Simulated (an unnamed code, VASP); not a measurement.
# One calculation of SiGe3O8, two programs

```
Si Ge O
1.0
    -0.01582    0.00000    4.42958
    -4.41457    2.85290    0.00000
    -4.41457   -2.85290    0.00000
Si Ge O
1 3 8
Direct
  0.00000 0.00000 0.00000
  0.00000 0.50000 0.50000
  0.50000 0.50000 0.00000
  0.50000 0.00000 0.50000
  0.70681 0.15215 0.15215
  0.68523 0.64906 0.64906
  0.31477 0.35094 0.35094
  0.29319 0.84785 0.84785
  0.81232 0.66830 0.14277
  0.81232 0.14277 0.66830
  0.18768 0.33170 0.85723
  0.18768 0.85723 0.33170
```

Alike in both runs: task single point; functional PBE; k mesh 4 × 4 × 4; occupations gaussian, width 0.1 eV; no spin polarisation.

|  | VASP | unnamed code |
| --- | --- | --- |
| version | VASP 6.6.1 | unnamed code |
| potentials or method | VASP PAW PBE potentials, release 64 (Si, Ge_d, O) | scalar-relativistic, plane waves, PAW |
| plane-wave cutoff (eV) | 520 | 420 |
| valence electrons in the cell | 94 | 94 |

|  | VASP | unnamed code | unnamed code less VASP |
| --- | --- | --- | --- |
| gap on the k mesh at the Fermi level (eV) | 1.90 | 1.91 | +0.008 |
| least direct gap on the mesh (eV) | 1.90 | 1.91 | +0.008 |
| pressure (GPa) | 0.1 | 0.0 | -0.13 |
| traceless stress, the component that is largest in VASP (GPa) | 0.29 | 0.01 | -0.277 |
| rms of the force components (eV/Å) | 0.009 | 0.002 | -0.0068 |

Atom by atom the forces differ by 0.007 eV/Å (rms over components).

Time and hardware:

|  | VASP | unnamed code |
| --- | --- | --- |
| wall time | not given | 2.1 s |
| run on | 1 core | 4 threads |
| processor | AMD EPYC 7R13 | AMD EPYC 7R43 (Zen 3) |
| launch command | `mpirun -np 1 vasp_std > vasp.out` | `dft run input.yaml --threads 4 --pin off --max-ram 8192MiB --backend cpu --events-out ev --progress --plain --runs-dir out` |

Each time is that of a single run on a host shared with other jobs, which can slow it. A time includes anything else that the run computed. The unnamed code was a development build.
